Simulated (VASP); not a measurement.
# MgAl16N16 (a cell with a defect) in VASP: a series of runs

Aim: see how the results for MgAl16N16 (a cell with a defect) move with the level of theory and the settings. Levels: LDA, PBE. Tasks: single point.

Program: VASP 6.6.1. These are calculated values, not measurements. Logs are shortened: lines on timing, memory, paths and dates and some standing lists are left out, and cuts for length are marked.

### 1 The cell of the first run

The cell holds a defect, 33 atoms: a = 6.260 Å, b = 6.260 Å, c = 10.035 Å, α = 90.00°, β = 90.00°, γ = 120.00°.

### 2 Single point, LDA

Input file INCAR:

```
SYSTEM = MgAl16N16
ALGO = Normal
EDIFF = 1E-6
ENCUT = 520
GGA_COMPAT = .False.
ISIF = 2
ISMEAR = -1
LASPH = .True.
LCHARG = .False.
LREAL = Auto
LWAVE = .False.
NBANDS = 87
NELECT = 128.0
NELM = 120
PREC = Accurate
SIGMA = 0.01
```

Input file KPOINTS:

```
Automatic mesh
0
Gamma
  1 1 1
  0.25 0.25 0.25
```

Input file POSCAR:

```
MgAl16N16
1.0
    6.2595139365      0.0000000578      0.0000000000
   -3.1297570183      5.4208980555      0.0000000000
    0.0000000000      0.0000000000     10.0348064907
Al N Mg
16 16 1
Direct
    0.3588899046      0.1794595032      0.2330889905
    0.1753079501      0.3501770795      0.5116934634
    0.3325273523      0.1652442624      0.7518589791
    0.1657684804      0.3318112716      0.9987622966
    0.3329418344      0.6660440996      0.2524663089
    0.1740547003      0.8250348231      0.5113092092
    0.3332940395      0.6658371239      0.7586288180
    0.1656923774      0.8333651746      0.9989509653
    0.8199432889      0.1789098902      0.2318207676
    0.6665457850      0.3326319478      0.5016158425
    0.8338004144      0.1653226729      0.7520231031
    0.6657768221      0.3330944307      0.9835270116
    0.8197112670      0.6402138173      0.2329713193
    0.6488696826      0.8236866865      0.5116855698
    0.8338755413      0.6666071500      0.7518829557
    0.6671531577      0.8332336585      0.9987553422
    0.3304232114      0.1667561596      0.4366177928
    0.1631793306      0.3239208823      0.1939934062
    0.3290328067      0.1658276029      0.9408014467
    0.1690003806      0.3335842137      0.6952076267
    0.3316467384      0.6673626519      0.4410396284
    0.1642685921      0.8349854720      0.1934066930
    0.3317226909      0.6671744596      0.9469005038
    0.1688277710      0.8302503424      0.6949830958
    0.8324013363      0.1662935023      0.4363196293
    0.6667800218      0.3321974560      0.1725202254
    0.8328815556      0.1661075069      0.9413510556
    0.6678687215      0.3312212653      0.6904150892
    0.8325681443      0.6687795811      0.4365847093
    0.6749914432      0.8356592278      0.1939966782
    0.8330549348      0.6698945993      0.9408369781
    0.6654874988      0.8300697923      0.6952050054
   -0.0016069801      0.0006249816      0.3505391283
```

Potentials or basis: VASP PAW LDA potentials, release 64 (Al, N, Mg).

On the command line:

```console
> cat potpaw_LDA.64/Al/POTCAR potpaw_LDA.64/N/POTCAR potpaw_LDA.64/Mg/POTCAR > POTCAR
> mpirun -np 1 vasp_std > vasp.out
```

OUTCAR:

```text
SYSTEM = MgAl16N16
   EDIFF = 1E-6
   ENCUT = 520
   ISIF = 2
   ISMEAR = -1
   LASPH = .True.
   LREAL = Auto
   NELECT = 128.0
   NELM = 120
   PREC = Accurate

 ion  position               nearest neighbor table
   1  0.359  0.179  0.233-  26 1.78  18 1.89  22 1.91  17 2.05  33 2.28  13 2.88   9 2.89  12 3.01
                             4 3.01   8 3.01   5 3.14   5 3.14  10 3.17
   2  0.175  0.350  0.512-  20 1.84  21 1.86  17 1.99  25 2.01  33 2.49  14 2.96   6 2.98   7 3.01
                            11 3.04   3 3.04   5 3.11  10 3.13  10 3.13   6 3.28  14 3.30
   3  0.333  0.165  0.752-  20 1.89  19 1.90  24 1.90  28 1.92  12 2.94   6 3.04   2 3.04   8 3.06
                             4 3.07  10 3.10  15 3.12  11 3.12   7 3.13   7 3.13  11 3.14  15 3.14
   4  0.166  0.332  0.999-  19 1.88  23 1.89  27 1.89  18 1.96   9 3.00   1 3.01   7 3.01  11 3.06
                             3 3.07   8 3.12  16 3.12   5 3.12  12 3.13  12 3.14  16 3.14   8 3.14
   5  0.333  0.666  0.252-  21 1.89  22 1.92  30 1.94  18 1.95   2 3.11  14 3.11   6 3.12   8 3.12
                            16 3.12   4 3.12   1 3.14  13 3.14   9 3.14   9 3.14  13 3.14   1 3.14
   6  0.174  0.825  0.511-  24 1.84  21 1.85  29 2.00  17 2.00  33 2.50   2 2.98  14 2.98   7 3.02
                             3 3.04  15 3.04   5 3.12  10 3.13  10 3.13  14 3.28   2 3.28
   7  0.333  0.666  0.759-  23 1.89  24 1.89  32 1.91  20 1.91  14 3.01   2 3.01  16 3.01   4 3.01
                             8 3.02   6 3.02   3 3.13  15 3.13  11 3.13  11 3.13  15 3.13   3 3.13
   8  0.166  0.833  0.999-  23 1.88  19 1.89  31 1.90  22 1.95  13 3.01   1 3.01   7 3.02  15 3.06
                             3 3.06   4 3.12  16 3.12   5 3.12  12 3.13  12 3.13  16 3.14   4 3.14
   9  0.820  0.179  0.232-  26 1.76  18 1.91  30 1.91  25 2.06  33 2.27   1 2.89  13 2.89  16 3.00
[... 17 lines left out ...]
  19  0.329  0.166  0.941-  12 1.88   4 1.88   8 1.89   3 1.90
  20  0.169  0.334  0.695-   2 1.84   3 1.89  11 1.90   7 1.91
  21  0.332  0.667  0.441-   6 1.85   2 1.86  14 1.86   5 1.89
  22  0.164  0.835  0.193-   1 1.91  13 1.91   5 1.92   8 1.95  33 2.39
  23  0.332  0.667  0.947-   8 1.88   7 1.89   4 1.89  16 1.89
  24  0.169  0.830  0.695-   6 1.84   7 1.89  15 1.90   3 1.90
  25  0.832  0.166  0.436-  10 1.92  33 1.99  14 2.01   2 2.01   9 2.06
  26  0.667  0.332  0.173-   9 1.76   1 1.78  13 1.78  12 1.90
  27  0.833  0.166  0.941-  12 1.86  16 1.89   4 1.89  11 1.90
  28  0.668  0.331  0.690-  10 1.89  11 1.90   3 1.92  15 1.92
  29  0.833  0.669  0.437-  10 1.94  14 1.99  33 2.00   6 2.00  13 2.05
  30  0.675  0.836  0.194-  13 1.89   9 1.91   5 1.94  16 1.96  33 2.35
  31  0.833  0.670  0.941-  12 1.88  16 1.88   8 1.90  15 1.90
  32  0.665  0.830  0.695-  14 1.84  15 1.89  11 1.90   7 1.91
  33  0.998  0.001  0.351-  25 1.99  29 2.00  17 2.00   9 2.27   1 2.28  13 2.28  18 2.35  30 2.35
                            22 2.39  14 2.49   2 2.49   6 2.50

  LATTYP: Found a hexagonal cell.
 ALAT       =     6.2595139365
 C/A-ratio  =     1.6031287082

  Lattice vectors:

 A1 = (   6.2595139365,   0.0000000578,   0.0000000000)
 A2 = (  -3.1297570183,   5.4208980555,   0.0000000000)
 A3 = (   0.0000000000,   0.0000000000,  10.0348064907)

Analysis of symmetry for initial positions (statically):
[... 187 lines left out ...]
     AMIX     =   0.40;   BMIX     =  1.00
     AMIX_MAG =   1.60;   BMIX_MAG =  1.00
  volume/ion in A,a.u.               =      10.32        69.63
  Fermi-wavevector in a.u.,A,eV,Ry     =   1.181511  2.232733 18.993310  1.395969
  Thomas-Fermi vector in A             =   2.317783
   LORBIT       =      0    0 simple, 1 ext, 2 COOP (PROOUT), +10 PAW based schemes
   GGA     = CA    functional components
   LHFCALC =     F    Hartree Fock is set to
   AEXX    =    0.0000 exact exchange contribution
   IVDW    =     0    specifies the selected vdW correction
   LEPSILON=     F    determine dielectric tensor
   LRPA    =     F    only Hartree local field effects (RPA)
 non-spin polarized calculation
  energy-cutoff  :      520.00
  volume of cell :      340.50
 maximum number of plane-waves:      9148
 NGX is ok and might be reduce to    48

 number of electron     128.0000005 magnetization

 Free energy of the ion-electron system (eV)
  ---------------------------------------------------
  ext. energy  EPLUGINS =         0.00000000
  ---------------------------------------------------
  free energy    TOTEN  =      -280.13013118 eV

  energy without entropy =     -280.13013118  energy(sigma->0) =     -280.13013118

 E-fermi :   5.8417     XC(G=0): -11.2473

 val. band max:        5.5923270941   @ k =  -0.2500  -0.2500   0.2500
 cond. band min:      11.0432497079   @ k =   0.2500   0.5000   0.2500
 fundamental gap:      5.4509226138
 Fermi energy:         5.8417088863

 k-point     1 :       0.2500    0.2500    0.2500
  band No.  band energies     occupation
      1      -8.7032      2.00000
      2      -8.1998      2.00000
      3      -7.9316      2.00000
      4      -7.8113      2.00000
      5      -7.4393      2.00000
      6      -7.3658      2.00000
[... 463 lines left out ...]
     75      12.8219      0.00000
     76      12.8923      0.00000
 [bands above 76 left out]

------------------------ aborting loop because EDIFF is reached ----------------------------------------

  FORCE on cell =-STRESS in cart. coord.  units (eV):
  Direction    XX          YY          ZZ          XY          YZ          ZX
  --------------------------------------------------------------------------------------
  -------------------------------------------------------------------------------------
  Total      -25.4708900    -27.4863638    -22.2872871     -1.7504279     -0.0832694      0.1140633
  in kB     -119.8488435   -129.3323049   -104.8689536     -8.2363341     -0.3918096      0.5367049
  external PRESSURE =    -118.0167007 kB  Pullay stress =       0.0000000 kB

 VOLUME and BASIS-vectors are now :
 -----------------------------------------------------------------------------
  energy-cutoff  :      520.00
  volume of cell :      340.50
      direct lattice vectors                 reciprocal lattice vectors
     6.259513937  0.000000058  0.000000000     0.159756813  0.092235641  0.000000000
    -3.129757018  5.420898056  0.000000000    -0.000000002  0.184471278  0.000000000
     0.000000000  0.000000000 10.034806491     0.000000000  0.000000000  0.099653142

 POSITION                                       TOTAL-FORCE (eV/Angst)
 -----------------------------------------------------------------------------------
      1.68481      0.97283      2.33900         0.106964     -0.142671     -0.010217
      0.00137      1.89827      5.13474        -0.097570      0.013027     -0.027743
      1.56429      0.89577      7.54476         0.100515     -0.070886      0.020688
     -0.00086      1.79872     10.02239        -0.128078      0.062882      0.005037
     -0.00050      3.61056      2.53345         0.084788     -0.051627      0.031465
     -1.49266      4.47243      5.13089        -0.056468      0.036442      0.025343
[... 25 lines left out ...]
      1.56771      4.49972      6.97625        -0.170787      0.104626     -0.045680
      6.24750      0.00339      3.51759         0.052996     -0.025227      0.063305
 -----------------------------------------------------------------------------------
    total drift:                                0.001523     -0.004006      0.010399

  FREE ENERGIE OF THE ION-ELECTRON SYSTEM (eV)
  ---------------------------------------------------
  free  energy   TOTEN  =      -280.1301311812 eV

  energy  without entropy=     -280.1301311812  energy(sigma->0) =     -280.13013118
```

OSZICAR:

```text
N       E                     dE             d eps       ncg     rms          rms(c)
DAV:   1     0.489947281005E+03    0.48995E+03   -0.59568E+04  1044   0.133E+03
DAV:   2    -0.265615035630E+03   -0.75556E+03   -0.72834E+03  1334   0.258E+02
DAV:   3    -0.316000968795E+03   -0.50386E+02   -0.50057E+02  1288   0.705E+01
DAV:   4    -0.316681818962E+03   -0.68085E+00   -0.67872E+00  1272   0.882E+00
DAV:   5    -0.316695053484E+03   -0.13235E-01   -0.13222E-01  1272   0.119E+00    0.332E+01
DAV:   6    -0.281086453235E+03    0.35609E+02   -0.15153E+02  1224   0.338E+01    0.123E+01
DAV:   7    -0.280610174842E+03    0.47628E+00   -0.45080E+00  1272   0.639E+00    0.761E+00
DAV:   8    -0.280169244710E+03    0.44093E+00   -0.38994E-01  1272   0.259E+00    0.157E+00
DAV:   9    -0.280130303052E+03    0.38942E-01   -0.58016E-02  1280   0.853E-01    0.533E-01
DAV:  10    -0.280130537165E+03   -0.23411E-03   -0.17282E-02  1272   0.490E-01    0.324E-01
DAV:  11    -0.280130212619E+03    0.32455E-03   -0.27064E-03  1272   0.196E-01    0.141E-01
DAV:  12    -0.280130139612E+03    0.73007E-04   -0.62073E-04  1320   0.107E-01    0.420E-02
DAV:  13    -0.280130137544E+03    0.20683E-05   -0.25282E-04  1272   0.534E-02    0.190E-02
DAV:  14    -0.280130134290E+03    0.32538E-05   -0.76226E-06  1272   0.105E-02    0.157E-02
DAV:  15    -0.280130131125E+03    0.31649E-05   -0.20226E-05  1272   0.130E-02    0.487E-03
DAV:  16    -0.280130131181E+03   -0.56164E-07   -0.16694E-06   792   0.485E-03
   1 F= -.28013013E+03 E0= -.28013013E+03  d E =-.546992E-11
```

stdout:

```text
POSCAR found type information on POSCAR AlN Mg
 POSCAR found :  3 types and      33 ions
 scaLAPACK will be used
 LDA part: xc-table for (Slater(with rela. corr.)+CA(PZ))
 , standard interpolation
 POSCAR, INCAR and KPOINTS ok, starting setup
 FFT: planning ... GRIDC
 FFT: planning ... GRID_SOFT
 FFT: planning ... GRID
 WAVECAR not read
 entering main loop
 the old and the new charge density differ
 old charge density:   130.00000 new  128.00000
    0.332E+01
```

Wall time 4.5 min (1 thread of Intel Xeon (Emerald Rapids), shared host); peak memory 0.4 GiB.

Results:

```yaml
Free_energy: -280.1301 eV
Largest_force: 0.309 eV/Å
```

Forces on the atoms (eV/Å):
```
Al   0.107 -0.143 -0.010
Al  -0.098  0.013 -0.028
Al   0.101 -0.071  0.021
Al  -0.128  0.063  0.005
Al   0.085 -0.052  0.031
Al  -0.056  0.036  0.025
Al   0.102 -0.063  0.017
Al  -0.129  0.068 -0.022
Al   0.113 -0.065  0.046
Al  -0.081  0.046  0.003
Al   0.113 -0.069  0.030
Al  -0.126  0.078  0.049
Al   0.181 -0.022 -0.008
Al  -0.062  0.075 -0.026
Al   0.109 -0.058  0.021
Al  -0.121  0.074  0.005
N    0.012 -0.107 -0.043
N   -0.145  0.063 -0.023
N    0.197 -0.084  0.004
N   -0.175  0.099 -0.046
N    0.161 -0.092  0.035
N   -0.260  0.142  0.086
N    0.187 -0.102 -0.024
N   -0.156  0.092 -0.032
N    0.232 -0.120 -0.046
N   -0.203  0.122  0.022
N    0.181 -0.106 -0.042
N   -0.163  0.097 -0.008
N    0.088  0.028 -0.038
N   -0.127  0.104 -0.028
N    0.181 -0.125  0.005
N   -0.171  0.105 -0.046
Mg   0.053 -0.025  0.063
```

Caveat: the k points lie up to 0.58 Å⁻¹ apart; the cell carries a net charge on a neutralising background, which shifts energy and pressure; the cell is charged against a uniform background, so pressure and absolute levels hang on convention.

### 3 Single point, PBE

Input file INCAR:

```
PREC = Accurate ; ENCUT = 520
EDIFF = 1E-6 ; ISMEAR = 0
SIGMA = 0.01 ; LREAL = Auto
LASPH = T ; NELM = 120
ALGO = Normal ; ISIF = 2
LWAVE = F ; LCHARG = T
GGA = PE ; LELF = T
LVHAR = T ; NBANDS = 87
GGA_COMPAT = F
```

KPOINTS is that of step 2.

Input file POSCAR:

```
MgAl16N16
1.0
    6.2595139365      0.0000000578      0.0000000000
   -3.1297570183      5.4208980555      0.0000000000
    0.0000000000      0.0000000000     10.0348064907
Al N Mg
16 16 1
Direct
    0.3926640054      0.1930357282      0.2459375145
    0.1750292786      0.3460883830      0.5145250814
    0.3314718614      0.1657968485      0.7462461574
    0.1632810689      0.3285742354      1.0036719397
    0.3326606777      0.6677129524      0.2540848643
    0.1723356597      0.8278043746      0.5116868910
    0.3330194942      0.6673133950      0.7629726902
    0.1631955897      0.8368396668      1.0026355918
    0.7992541910      0.2000237223      0.2470820748
    0.6702766072      0.3294201146      0.4797502831
    0.8355313972      0.1649577453      0.7464578866
    0.6649317927      0.3352768185      0.9608843213
    0.8066255347      0.6079713491      0.2455834781
    0.6543690053      0.8252957817      0.5143842478
    0.8343364905      0.6687437192      0.7462099328
    0.6716656813      0.8372758007      1.0035802361
    0.3156088747      0.1608809655      0.4487637050
    0.1624063610      0.3224052570      0.1987151905
    0.3203137449      0.1625911746      0.9324387696
    0.1733570110      0.3407239232      0.6978193523
    0.3325523856      0.6678643500      0.4445131968
    0.1612106579      0.8387104613      0.1958369580
    0.3316281986      0.6686764540      0.9510141489
    0.1706192240      0.8295368143      0.6951360751
    0.8456003643      0.1547261246      0.4550697148
    0.6642092188      0.3358368243      0.1367663765
    0.8362363746      0.1644316652      0.9342121001
    0.6686494886      0.3316475731      0.6877942574
    0.8394153480      0.6845655134      0.4482589485
    0.6778092078      0.8379338400      0.1985525996
    0.8370266294      0.6796297868      0.9324457050
    0.6595447813      0.8271106426      0.6976685337
   -0.0024337442      0.0030938782      0.3351335465
```

Potentials or basis: VASP PAW PBE potentials, release 64 (Al, N, Mg).

On the command line:

```console
> cat potpaw_PBE.64/Al/POTCAR potpaw_PBE.64/N/POTCAR potpaw_PBE.64/Mg/POTCAR > POTCAR
> mpirun -np 1 vasp_std > vasp.out
```

Run time: 7 min. Hardware: 1 thread of Intel Xeon 8481C, shared host; peak memory 0.49 GiB.

The run converged. Its results:

```
Free energy            : -234.0434 eV
Pressure               : 7.1 GPa
Largest force          : 0.284 eV/Å
Band gap on the k mesh : 1.28 eV
```

Forces on the atoms (eV/Å):
```
Al   0.072  0.067  0.014
Al  -0.105  0.056  0.015
Al   0.136 -0.108 -0.037
Al  -0.127  0.067  0.045
Al   0.105 -0.076  0.001
Al  -0.154  0.090  0.056
Al   0.076 -0.045 -0.005
Al  -0.112  0.053 -0.078
Al   0.061 -0.017 -0.018
Al  -0.178  0.115 -0.016
Al   0.108 -0.067  0.034
Al  -0.100  0.050 -0.016
Al  -0.002 -0.102  0.016
Al  -0.106  0.055  0.017
Al   0.156 -0.060 -0.026
Al  -0.119  0.073  0.035
N    0.118 -0.256  0.037
N   -0.139  0.037 -0.104
N    0.198 -0.053  0.068
N   -0.227  0.053 -0.091
N    0.142 -0.087 -0.035
N   -0.070  0.040  0.231
N    0.164 -0.098  0.005
N   -0.110  0.057  0.043
N    0.040 -0.010  0.019
N   -0.106  0.080 -0.040
N    0.199 -0.130 -0.117
N   -0.200  0.115  0.018
N    0.278 -0.007  0.053
N   -0.100  0.097 -0.098
N    0.175 -0.115  0.064
N   -0.139  0.164 -0.080
Mg   0.069 -0.038 -0.010
```

Stress tensor (GPa, compression positive):
```
 4.89 -0.89  0.25
-0.89  3.81 -0.19
 0.25 -0.19 12.54
```

Levels at points of the mesh, in eV from the valence-band top:
| k point | band 63 | band 64 | band 65 | band 66 | band 67 | band 68 |
| --- | --- | --- | --- | --- | --- | --- |
| (0.25, 0.25, 0.25) | -3.53 | -3.42 | -0.04 | 1.28 | 1.61 | 2.59 |

Caveat: the k points lie up to 0.58 Å⁻¹ apart.
